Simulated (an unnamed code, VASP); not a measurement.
Two plane-wave programs on CrO2

INCAR

```
PREC = Accurate ; ENCUT = 520
EDIFF = 1E-6 ; ISMEAR = -1
SIGMA = 0.02 ; LREAL = F
LASPH = T ; NELM = 60
ALGO = Normal ; ISIF = 2
LWAVE = F ; LCHARG = F
LDIPOL = T ; IDIPOL = 3
DIPOL = 0.5 0.5 0.312 ; GGA = PE
NBANDS = 19
```

File KPOINTS:

```
regular mesh
0
Gamma
  12 12 1
```

POSCAR

```
CrO2
1.0
    2.5992331896      0.0000000000      0.0000000000
   -1.2996165948      2.2510019725      0.0000000000
    0.0000000000      0.0000000000     28.8147732808
Cr O
1 2
Direct
    0.3333333333      0.6666666667      0.3123397818
    0.6666666667      0.3333333333      0.3520772018
    0.6666666667      0.3333333333      0.2726023618
```

Input for the unnamed code:

```yaml
crystal:
  lattice:
    - [2.5992331896, 0.0, 0.0]
    - [-1.2996165948, 2.2510019725, 0.0]
    - [0.0, 0.0, 28.8147732808]
  atoms:
    - { symbol: Cr, position: [0.3333333333, 0.6666666667, 0.3123397818] }
    - { symbol: O, position: [0.6666666667, 0.3333333333, 0.3520772018] }
    - { symbol: O, position: [0.6666666667, 0.3333333333, 0.2726023618] }
  periodic: [true, true, false]
kpoints:
  mp_grid: { grid: [12, 12, 1] }
  band_path:
    path:
      - [0, 0, 0]
      - [0.5, 0, 0]
      - [0.3333333333333, 0.3333333333333, 0]
      - [0, 0, 0]
    npoints: 10
hamiltonian:
  xc: pbe
scf:
  occupations: { method: fermi_dirac, width: 0.02 }
  n_extra_bands: 4
output:
  forces: true
  stress: true
  eigenvalues: true
```

Alike in both runs: task single point; functional PBE; k mesh 12 × 12 × 1; occupations fermi-dirac, width 0.02 eV; no spin polarisation.

|  | VASP | unnamed code |
| --- | --- | --- |
| version | VASP 6.6.1 | unnamed code |
| potentials or method | VASP PAW PBE potentials, release 64 (Cr_pv, O) | plane waves, PAW |
| plane-wave cutoff (eV) | 520 | 420 |
| valence electrons in the cell | 24 | 26 |

VASP gave:

| Quantity | Value |
| --- | --- |
| rms of the force components (eV/Å) | 0.303 |

Q: What did the unnamed code give for the same quantities?

A: rms of the force components (eV/Å): 0.241.

Atom by atom the forces differ by 0.062 eV/Å (rms over components). VASP's potentials hold 24 valence electrons a cell and the unnamed code's 26, so a difference there can come from the potentials and not from the codes.

Time and hardware:

|  | unnamed code | VASP |
| --- | --- | --- |
| wall time | 4.5 s | not given |
| run on | 2 threads | 1 core |
| processor | AMD EPYC 7R13 (Zen 3) | Intel Xeon 6975P-C (Granite Rapids) |
| launch command | `dft run input.yaml --threads 2 --pin off --max-ram 29491MiB --backend cpu --events-out ev --progress --plain --runs-dir out` | `mpirun -np 1 vasp_std > vasp.out` |

Each run was timed once on a shared host, so it is rough. A run may also have computed things that aren't shown. The unnamed code was a development build. These times show the scale of the cost.
